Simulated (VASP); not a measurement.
Wanted: the native input for a VASP 6.6.1 run.

| Property | Result |
| --- | --- |
| Task | relaxation of cell and atoms |
| Functional | PBE |
| Potentials or basis | VASP PAW PBE potentials, release 64 (Cd_sv_GW, Sn_d, O) |
| Cutoff | 700 eV |
| k mesh | 4 × 4 × 4 |
| Occupations | gaussian, width 0.1 eV |
| Spin | no spin polarisation |
| Dipole correction | no |
| Further INCAR settings | ALGO = Normal; EDIFF = 1e-07; IBRION = 2; EDIFFG = -0.04; NSW = 90; ISIF = 3 |

The structure of CdSn2O3 lies in POSCAR:

```
CdSn2O3
1.0
    3.2593436200     -3.7999709000      0.0000000000
    3.2593436200      3.7999709000      0.0000000000
    0.0000000000      0.0000000000      4.3048576600
Cd Sn O
1 2 3
Direct
    0.0000000000      0.0000000000      0.5000000000
    0.0000000000      0.5000000000      0.0000000000
    0.5000000000      0.0000000000      0.0000000000
    0.2104916100      0.2104916100      0.0000000000
    0.7895083900      0.7895083900      0.0000000000
    0.5000000000      0.5000000000      0.5000000000
```

The cell was generated, and may not be a known phase.

One way to write it, as run:

INCAR

```
SYSTEM = CdSn2O3
  PREC = Accurate
  ENCUT = 700
  EDIFF = 1E-7
  ISMEAR = 0
  SIGMA = 0.1
  LREAL = .False.
  LASPH = .True.
  NELM = 120
  ALGO = Normal
  ISIF = 3
  LWAVE = .False.
  LCHARG = .False.
  GGA = PE
  IBRION = 2
  NSW = 90
  EDIFFG = -0.04
  GGA_COMPAT = .False.
  NELMIN = 4
```

KPOINTS

```
Automatic mesh
0
Gamma
  4 4 4
  0 0 0
```

Potentials or basis: VASP PAW PBE potentials, release 64 (Cd_sv_GW, Sn_d, O).

Command:

```sh
$ cat potpaw_PBE.64/Cd_sv_GW/POTCAR potpaw_PBE.64/Sn_d/POTCAR potpaw_PBE.64/O/POTCAR > POTCAR
$ mpirun -np 1 vasp_std > vasp.out
```

It gave:

| Item | Value |
| --- | --- |
| Relaxed volume | 20.20 Å³/atom |
| Relaxed cell | a = 6.103 Å, b = 6.103 Å, c = 3.285 Å, α = 90.00°, β = 90.00°, γ = 81.99° |
| Space group after relaxing (to 0.1 Å) | Cmmm (No. 65) |
| Energy gained by relaxing | 431.3 meV/atom |
| Ionic steps | 31 |
| Pressure after relaxing | 0.0 GPa |
| Largest force after relaxing | 0.020 eV/Å |
| Band gap on the k mesh | zero (bands 33 and 34 overlap by 0.57 eV) |

Caveat: the k points lie up to 0.48 Å⁻¹ apart in the final cell, too coarse for converged energies and pressures of a metal; semilocal functionals underestimate gaps, and a narrow one can read as zero; a cell axis changed by over 15 % at a fixed basis, so the end point is rough; spin-orbit coupling is left out, which moves the levels of the heavy elements.

It took 35 min on 1 thread of Intel(R) Xeon(R) 6975P-C (Granite Rapids), on a shared host, peak memory 0.43 GiB.
